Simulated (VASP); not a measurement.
Here is a VASP 6.6.1 calculation.

INCAR

```
PREC = Accurate
ENCUT = 600
EDIFF = 1E-6
ISMEAR = 0
SIGMA = 0.15
LREAL = F
LASPH = T
NELM = 120
ALGO = Normal
ISIF = 2
LWAVE = F
LCHARG = F
GGA = PE
NBANDS = 21
GGA_COMPAT = F
```

KPOINTS

```
Automatic mesh
0
Gamma
  5 5 5
```

POSCAR

```
TlPdN
1.0
   -1.8571473138      2.8918510258      2.9813893268
    1.8571473138     -2.8918510258      2.9813893268
    1.8571473138      2.8918510258     -2.9813893268
Tl Pd N
1 1 1
Direct
    0.0000000000      0.5000000000      0.5000000000
    0.5000000000      0.0000000000      0.5000000000
    0.5000000000      0.5000000000      0.0000000000
```

Potentials or basis: VASP PAW PBE potentials, release 64 (Tl_d, Pd, N).

Run with:

```sh
$ cat potpaw_PBE.64/Tl_d/POTCAR potpaw_PBE.64/Pd/POTCAR potpaw_PBE.64/N/POTCAR > POTCAR
$ mpirun -np 1 vasp_std > vasp.out
```

Task: Estimate the band gap on the k mesh.

Result: Zero (bands 14 and 15 overlap by 2.45 eV).

Task: Predict the pressure.

Result: -0.1 GPa.

Stress tensor (GPa, compression positive):
```
-0.17  0.00  0.00
 0.00  0.17  0.00
 0.00  0.00 -0.22
```

Caveat: the k points lie up to 0.40 Å⁻¹ apart, too coarse for converged energies and pressures of a metal; spin-orbit coupling is left out, which moves the levels of the heavy elements.

Time and hardware: the PBE single point behind this (3 atoms in its input) needed 21 s of wall time on one MPI rank of Intel Xeon 8481C. The host was shared, so the time is rough.
